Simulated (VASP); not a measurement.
# SrAlO (R3m) in VASP: single point with PBE

Aim: the single point of SrAlO with PBE.

Everything below comes from runs of VASP 6.6.1. Logs are shortened: lines on timing, memory, paths and dates and some standing lists are left out, and cuts for length are marked.

## Step 1: The cell of the first run

Symmetry: R3m, No. 160, trigonal system. The conventional cell has a = 3.532 Å, b = 3.532 Å, c = 16.291 Å, α = 90.00°, β = 90.00°, γ = 120.00°. Within 3.6 Å of Sr (site symmetry 3m) lie 3 O at 2.50 Å and 6 Al at 3.34 to 3.45 Å and 6 Sr at 3.53 Å. Al (site symmetry 3m) has 3 O at 2.44 Å within 3.2 Å. O (site symmetry 3m) has 3 Al at 2.44 Å and 3 Sr at 2.50 Å within 3.2 Å.

The cell was generated, and may not be a known phase.

## Step 2: Single point, PBE

The input, INCAR:

```
SYSTEM = SrAlO
  PREC = Accurate
  ENCUT = 600
  EDIFF = 1E-6
  ISMEAR = 0
  SIGMA = 0.2
  LREAL = .False.
  LASPH = .True.
  NELM = 120
  ALGO = Normal
  ISIF = 2
  LWAVE = .False.
  LCHARG = .False.
  GGA = PE
  NBANDS = 16
  GGA_COMPAT = .False.
```

The input, KPOINTS:

```
Automatic mesh
0
Gamma
  6 6 6
  0 0 0
```

The input, POSCAR:

```
SrAlO
1.0
    1.7660886144      1.0196517356      5.4303856603
   -1.7660886144      1.0196517356      5.4303856603
    0.0000000000     -2.0393034753      5.4303856596
Sr Al O
1 1 1
Direct
    0.7533132695      0.7533132695      0.7533132695
    0.2490784837      0.2490784837      0.2490784837
    0.9976082469      0.9976082469      0.9976082469
```

Potentials or basis: VASP PAW PBE potentials, release 64 (Sr_sv, Al, O).

Launch:

```sh
$ cat potpaw_PBE.64/Sr_sv/POTCAR potpaw_PBE.64/Al/POTCAR potpaw_PBE.64/O/POTCAR > POTCAR
$ mpirun -np 1 vasp_std > vasp.out
```

OUTCAR:

```text
SYSTEM = SrAlO
   PREC = Accurate
   ENCUT = 600
   EDIFF = 1E-6
   ISMEAR = 0
   LREAL = .False.
   LASPH = .True.
   NELM = 120
   ISIF = 2
   GGA = PE

 ion  position               nearest neighbor table
   1  0.753  0.753  0.753-   3 2.50   3 2.50   3 2.50   2 3.34   2 3.34   2 3.34   2 3.45   2 3.45
                             2 3.45
   2  0.249  0.249  0.249-   3 2.44   3 2.44   3 2.44   1 3.34   1 3.34   1 3.34   1 3.45   1 3.45
                             1 3.45
   3  0.998  0.998  0.998-   2 2.44   2 2.44   2 2.44   1 2.50   1 2.50   1 2.50

  LATTYP: Found a trigonal (rhomboedric) cell.
 ALAT       =     5.8006764326
 COS(alpha) =     0.8146051373

  Lattice vectors:

 A1 = (   1.7660886144,   1.0196517356,   5.4303856603)
 A2 = (  -1.7660886144,   1.0196517356,   5.4303856603)
 A3 = (   0.0000000000,  -2.0393034753,   5.4303856596)

Analysis of symmetry for initial positions (statically):
=====================================================================
 Subroutine PRICEL returns:
 Original cell was already a primitive cell.

 Routine SETGRP: Setting up the symmetry group for a
 trigonal (rhombohedral) supercell.

 Subroutine GETGRP returns: Found  6 space group operations
 (whereof  6 operations were pure point group operations)
 out of a pool of 12 trial point group operations.

The static configuration has the point symmetry C_3v.

Analysis of symmetry for dynamics (positions and initial velocities):
=====================================================================
 Subroutine PRICEL returns:
 Original cell was already a primitive cell.

 Routine SETGRP: Setting up the symmetry group for a
 trigonal (rhombohedral) supercell.

 Subroutine GETGRP returns: Found  6 space group operations
 (whereof  6 operations were pure point group operations)
 out of a pool of 12 trial point group operations.

The dynamic configuration has the point symmetry C_3v.

 Subroutine INISYM returns: Found  6 space group operations
 (whereof  6 operations are pure point group operations),
 and found     1 'primitive' translations

----------------------------------------------------------------------------------------

                                     Primitive cell

  volume of cell :      58.6741

  direct lattice vectors                    reciprocal lattice vectors
     1.766088614  1.019651736  5.430385660     0.283111502  0.163454502  0.061382995
    -1.766088614  1.019651736  5.430385660    -0.283111502  0.163454502  0.061382995
     0.000000000 -2.039303475  5.430385660     0.000000000 -0.326909004  0.061382994

  length of vectors
     5.800676433  5.800676433  5.800676433     0.332621961  0.332621961  0.332621961

  position of ions in fractional coordinates (direct lattice)
     0.753313269  0.753313269  0.753313269
     0.249078484  0.249078484  0.249078484
     0.997608247  0.997608247  0.997608247

  ion indices of the primitive-cell ions
   primitive index   ion index
                 1           1
                 2           2
                 3           3

----------------------------------------------------------------------------------------

 KPOINTS: Automatic mesh

Automatic generation of k-mesh.
 Grid dimensions read from file:
 generate k-points for:    6    6    6

 Generating k-lattice:

  Cartesian coordinates                     Fractional coordinates (reciprocal lattice)
     0.047185250  0.027242417  0.010230499     0.166666667  0.000000000  0.000000000
    -0.047185250  0.027242417  0.010230499     0.000000000  0.166666667  0.000000000
     0.000000000 -0.054484834  0.010230499     0.000000000  0.000000000  0.166666667

  Length of vectors
     0.055436993  0.055436993  0.055436993

  Shift w.r.t. Gamma in fractional coordinates (k-lattice)
     0.000000000  0.000000000  0.000000000

 Subroutine IBZKPT returns following result:
 ===========================================

 Found     32 irreducible k-points:

 Following reciprocal coordinates:
            Coordinates               Weight
  0.000000  0.000000  0.000000      1.000000
  0.166667 -0.000000  0.000000      6.000000
  0.333333  0.000000  0.000000      6.000000
  0.500000 -0.000000  0.000000      3.000000
  0.166667  0.166667  0.000000      6.000000
  0.333333  0.166667  0.000000     12.000000
[... 16 lines left out ...]
  0.500000  0.500000  0.166667      6.000000
 -0.333333  0.500000  0.166667     12.000000
 [... further k-points ...]
   k-points           NKPTS =     32   k-points in BZ     NKDIM =     32   number of bands    NBANDS=     16
   number of dos      NEDOS =    301   number of ions     NIONS =      3
   total plane-waves  NPLWV = 110592
   dimension x,y,z NGX =    48 NGY =   48 NGZ =   48
   dimension x,y,z NGXF=    96 NGYF=   96 NGZF=   96
   ions per type =               1   1   1
   NGX,Y,Z   is equivalent  to a cutoff of  13.76, 13.76, 13.76 a.u.
   NGXF,Y,Z  is equivalent  to a cutoff of  27.51, 27.51, 27.51 a.u.
 SYSTEM =  SrAlO
   PREC   = accura    normal or accurate (medium, high low for compatibility)
   ISTART =      0    job   : 0-new  1-cont  2-samecut
   ICHARG =      2    charge: 1-file 2-atom 10-const
   ISPIN  =      1    spin polarized calculation?
   LNONCOLLINEAR =      F non collinear calculations
   LSORBIT =      F    spin-orbit coupling
   LASPH  =      T    aspherical Exc in radial PAW
   ENCUT  =  600.0 eV  44.10 Ry    6.64 a.u.  11.59 11.59 11.59*2*pi/ulx,y,z
   NELM   =    120;   NELMIN=  2; NELMDL= -5     # of ELM steps
   EDIFF  = 0.1E-05   stopping-criterion for ELM
   LREAL  =      F    real-space projection
   EDIFFG = 0.1E-04   stopping-criterion for IOM
   NSW    =      0    number of steps for IOM
   IBRION =     -1    ionic relax: 0-MD 1-quasi-New 2-CG
   NFREE  =      0    steps in history (QN), initial steepest desc. (CG)
   ISIF   =      2    stress and relaxation
   ISYM   =      2    0-nonsym 1-usesym 2-fastsym
   POTIM  = 0.5000    time-step for ionic-motion
   TEBEG  =    0.0;   TEEND  =   0.0 temperature during run
   PSTRESS=    0.0 pullay stress
   NELECT =      19.0000    total number of electrons
   NUPDOWN=      -1.0000    fix difference up-down
   EMIN   =  10.00;   EMAX   =-10.00  energy-range for DOS
   EFERMI =   0.00;   METHOD = LEGACY
   ISMEAR =     0;   SIGMA  =   0.20  broadening in eV -4-tet -1-fermi 0-gaus
   EFERMI_NEDOS =   21; number of points for ismear=-14 and -15
   IALGO  =     38    algorithm
   IMIX   =      4    mixing-type and parameters
     AMIX     =   0.40;   BMIX     =  1.00
     AMIX_MAG =   1.60;   BMIX_MAG =  1.00
  volume/ion in A,a.u.               =      19.56       131.98
  Fermi-wavevector in a.u.,A,eV,Ry     =   1.124201  2.124432 17.195420  1.263828
  Thomas-Fermi vector in A             =   2.260871
   LORBIT       =      0    0 simple, 1 ext, 2 COOP (PROOUT), +10 PAW based schemes
   GGA     = PE    functional components
   LHFCALC =     F    Hartree Fock is set to
   AEXX    =    0.0000 exact exchange contribution
   IVDW    =     0    specifies the selected vdW correction
   LEPSILON=     F    determine dielectric tensor
   LRPA    =     F    only Hartree local field effects (RPA)
 non-spin polarized calculation
 Gauss-broadening in eV      SIGMA  =   0.20
  energy-cutoff  :      600.00
  volume of cell :       58.67
 maximum number of plane-waves:      1972
 NGX is ok and might be reduce to    48
   NGX = 23   NGY = 23   NGZ = 23

 number of electron      19.0000001 magnetization

 Free energy of the ion-electron system (eV)
  ---------------------------------------------------
  ext. energy  EPLUGINS =         0.00000000
  ---------------------------------------------------
  free energy    TOTEN  =       -13.61970175 eV

  energy without entropy =      -13.58807194  energy(sigma->0) =      -13.60388685

 E-fermi :   4.9511     XC(G=0):  -9.5799

 val. band max:        4.9172338659   @ k =   0.3333   0.3333   0.1667
 cond. band min:       5.1664783045   @ k =  -0.1667   0.1667   0.1667
 fundamental gap:      0.2492444386
 Fermi energy:         4.9511205941

 k-point     1 :       0.0000    0.0000    0.0000
  band No.  band energies     occupation
      1     -30.7970      2.00000
      2     -14.6475      2.00000
      3     -12.4805      2.00000
      4     -12.4805      2.00000
      5     -12.1632      2.00000
      6      -1.6809      2.00000
[... 8 lines left out ...]
     15      10.2693      0.00000
     16      11.1023      0.00000

 k-point     2 :       0.1667   -0.0000    0.0000
  band No.  band energies     occupation
      1     -30.7675      2.00000
      2     -14.6173      2.00000
      3     -12.7633      2.00000
      4     -12.5377      2.00000
      5     -12.0755      2.00000
      6      -1.6557      2.00000
[... 8 lines left out ...]
     15      10.5425      0.00000
     16      10.8958      0.00000

 k-point     3 :       0.3333    0.0000    0.0000
  band No.  band energies     occupation
      1     -30.7077      2.00000
      2     -14.6329      2.00000
      3     -12.9522      2.00000
      4     -12.6491      2.00000
      5     -12.1895      2.00000
      6      -1.5019      2.00000
[... 8 lines left out ...]
     15      11.1324      0.00000
     16      11.5328      0.00000

 k-point     4 :       0.5000   -0.0000    0.0000
  band No.  band energies     occupation
      1     -30.6774      2.00000
      2     -14.6893      2.00000
      3     -12.8757      2.00000
      4     -12.7035      2.00000
      5     -12.3646      2.00000
      6      -1.3980      2.00000
[... 8 lines left out ...]
     15      11.8883      0.00000
     16      12.0316      0.00000
[... 324 lines left out ...]
 k-point    22 :      -0.1667    0.3333    0.1667
  band No.  band energies     occupation
      1     -30.6775      2.00000
      2     -14.6417      2.00000
      3     -12.9793      2.00000
      4     -12.7782      2.00000
      5     -12.2423      2.00000
      6      -1.4610      2.00000
[... 8 lines left out ...]
     15      10.8571      0.00000
     16      11.8010      0.00000

 k-point    23 :       0.5000    0.5000    0.1667
  band No.  band energies     occupation
      1     -30.7076      2.00000
      2     -14.6478      2.00000
      3     -12.9722      2.00000
      4     -12.6501      2.00000
      5     -12.1459      2.00000
      6      -1.5444      2.00000
[... 8 lines left out ...]
     15      10.1881      0.00000
     16      10.9743      0.00000

 k-point    24 :      -0.3333    0.5000    0.1667
  band No.  band energies     occupation
      1     -30.6774      2.00000
      2     -14.6462      2.00000
      3     -12.9876      2.00000
      4     -12.7877      2.00000
      5     -12.2189      2.00000
      6      -1.4105      2.00000
[... 8 lines left out ...]
     15      10.1934      0.00000
     16      11.3397      0.00000

 [... further k-points ...]

------------------------ aborting loop because EDIFF is reached ----------------------------------------

  FORCE on cell =-STRESS in cart. coord.  units (eV):
  Direction    XX          YY          ZZ          XY          YZ          ZX
  --------------------------------------------------------------------------------------
  -------------------------------------------------------------------------------------
  Total       -0.1506125     -0.1506125      0.0970868      0.0000000     -0.0000000      0.0000000
  in kB       -4.1126851     -4.1126851      2.6510890      0.0000000     -0.0000000      0.0000000
  external PRESSURE =      -1.8580937 kB  Pullay stress =       0.0000000 kB

 VOLUME and BASIS-vectors are now :
 -----------------------------------------------------------------------------
  energy-cutoff  :      600.00
  volume of cell :       58.67
      direct lattice vectors                 reciprocal lattice vectors
     1.766088614  1.019651736  5.430385660     0.283111502  0.163454502  0.061382995
    -1.766088614  1.019651736  5.430385660    -0.283111502  0.163454502  0.061382995
     0.000000000 -2.039303475  5.430385660     0.000000000 -0.326909004  0.061382994

 POSITION                                       TOTAL-FORCE (eV/Angst)
 -----------------------------------------------------------------------------------
      0.00000     -0.00000     12.27234         0.000000     -0.000000      0.112672
      0.00000     -0.00000      4.05778         0.000000     -0.000000      0.002181
      0.00000     -0.00000     16.25219         0.000000      0.000000     -0.114853
 -----------------------------------------------------------------------------------
    total drift:                               -0.000000      0.000000     -0.000058

  FREE ENERGIE OF THE ION-ELECTRON SYSTEM (eV)
  ---------------------------------------------------
  free  energy   TOTEN  =       -13.6197017540 eV

  energy  without entropy=      -13.5880719377  energy(sigma->0) =      -13.60388685
```

It took 85 s on 1 thread of Intel Xeon (Emerald Rapids), shared host; peak memory 0.33 GiB.

Results:

| Quantity | Value |
| --- | --- |
| Free energy | -13.6197 eV |
| Pressure | -0.2 GPa |
| Largest force | 0.115 eV/Å |
| Band gap on the k mesh | zero (an odd number of electrons rules out a gap without spin polarisation) |

Forces on the atoms (eV/Å):
```
Sr   0.000  0.000  0.113
Al   0.000  0.000  0.002
O    0.000  0.000 -0.115
```

The gap in the log of VASP goes by the Fermi energy; the results here count the filled bands.